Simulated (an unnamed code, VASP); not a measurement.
## Sb5Se in VASP and in the unnamed code

```
CELL_PARAMETERS angstrom
3.67783 0.00000 0.00000
0.00000 3.67783 0.00000
0.00000 0.00000 11.63199
ATOMIC_POSITIONS crystal
Sb 0.50000 0.50000 0.33019
Sb 0.50000 0.50000 0.66981
Sb 0.00000 0.00000 0.15101
Sb 0.00000 0.00000 0.84899
Sb 0.00000 0.00000 0.50000
Se 0.50000 0.50000 0.00000
```

Change from the starting cell: species swapped into the Hf5Pb type (P4/mmm, No. 123).

Alike in both runs: functional PBE; k mesh 6 × 6 × 2; occupations gaussian, width 0.1 eV; no spin polarisation.

The unnamed code relaxed the structure, and its values are those at the end. VASP's run is a single point on that final structure, the one shown.

|  | VASP | unnamed code |
| --- | --- | --- |
| version | VASP 6.6.1 | unnamed code |
| potentials or method | VASP PAW PBE potentials, release 64 (Sb, Se) | scalar-relativistic, plane waves, PAW |
| plane-wave cutoff (eV) | 520 | 420 |
| valence electrons in the cell | 31 | 91 |

|  | VASP | unnamed code | unnamed code less VASP |
| --- | --- | --- | --- |
| gap on the k mesh at the Fermi level (eV) | none | none | - |
| pressure (GPa) | -0.2 | -0.1 | +0.15 |
| rms of the force components (eV/Å) | 0.011 | 0.012 | +0.0009 |

A gap of «none» marks a metal or a gap that the smearing closes. With one functional, cell and mesh, what is left measures potentials, basis and numerics. VASP's potentials hold 31 valence electrons a cell and the unnamed code's 91, so a difference there can come from the potentials and not from the codes.

Spin-orbit coupling is off throughout.

Run times:

|  | VASP | unnamed code |
| --- | --- | --- |
| wall time | not given | 44 s |
| run on | 1 core | 1 thread |
| processor | Intel Xeon 6975P-C (Granite Rapids) | Intel Xeon Platinum 8488C (Sapphire Rapids) |
| launch command | `mpirun -np 1 vasp_std > vasp.out` | `dft run input.yaml --threads 1 --pin off --max-ram 2560MiB --backend cpu --events-out ev --progress --plain --runs-dir out` |

Each time is that of a single run on a host shared with other jobs, which can slow it. The unnamed code's time covers its whole relaxation, of 6 steps. The unnamed code was a development build.
